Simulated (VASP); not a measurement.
Set up this calculation in VASP 6.6.1, as the native input.

```
Task                   : single point
Functional             : PBE
Potentials or basis    : VASP PAW PBE potentials, release 64 (Li_sv, Fe, N)
Cutoff                 : 750 eV
k mesh                 : 3 × 3 × 1
Occupations            : fermi-dirac, width 0.0861733 eV
Spin                   : collinear spin, ferromagnetic start
Starting moments       : [0.0, 0.45, 0.0] μB
Dipole correction      : no
Further INCAR settings : ALGO = Normal; EDIFF = 1e-06; NBANDS = 19
```

The structure of LiFeN lies in POSCAR:

```
LiFeN
1.0
    3.1006003459      0.0000000000      0.0000000000
   -1.5503001730      2.6851986665      0.0000000000
    0.0000000000      0.0000000000      4.1453390000
Li Fe N
1 1 1
Direct
    0.3333333333      0.6666666667      0.0000000000
    0.6666666667      0.3333333333      0.5000000000
    0.3333333333      0.6666666667      0.5000000000
```

The input as run:

INCAR

```
PREC = Accurate
ENCUT = 750
EDIFF = 1E-6
ISMEAR = -1
SIGMA = 0.08617333262145177
LREAL = F
LASPH = T
NELM = 200
ALGO = Normal
ISIF = 2
LWAVE = F
LCHARG = T
ISPIN = 2
MAGMOM = 0 0.45 0
LORBIT = 11
LMAXMIX = 4
GGA = PE
LELF = T
LVHAR = T
NBANDS = 19
GGA_COMPAT = F
```

KPOINTS

```
Automatic mesh
0
Gamma
  3 3 1
```

Potentials or basis: VASP PAW PBE potentials, release 64 (Li_sv, Fe, N).

Command:

```console
$ cat potpaw_PBE.64/Li_sv/POTCAR potpaw_PBE.64/Fe/POTCAR potpaw_PBE.64/N/POTCAR > POTCAR
$ mpirun -np 1 vasp_std > vasp.out
```

Results of the run:

| Property | Result |
| --- | --- |
| Pressure | -0.3 GPa |
| Net moment | 1.38 μB per cell |
| Site moments | Li -0.00; Fe +1.30; N +0.03 μB |
| Valence electrons inside the program's atomic spheres | Li 2.09; Fe 7.65; N 3.71 |

Caveat: the k points lie up to 1.52 Å⁻¹ apart, too coarse for converged energies, forces and pressures; a cell with one magnetic atom can't hold antiferromagnetic order, which such compounds often take.

It took 21 s on 1 thread of Intel Xeon 8481C (shared host), peak memory 0.2 GiB.
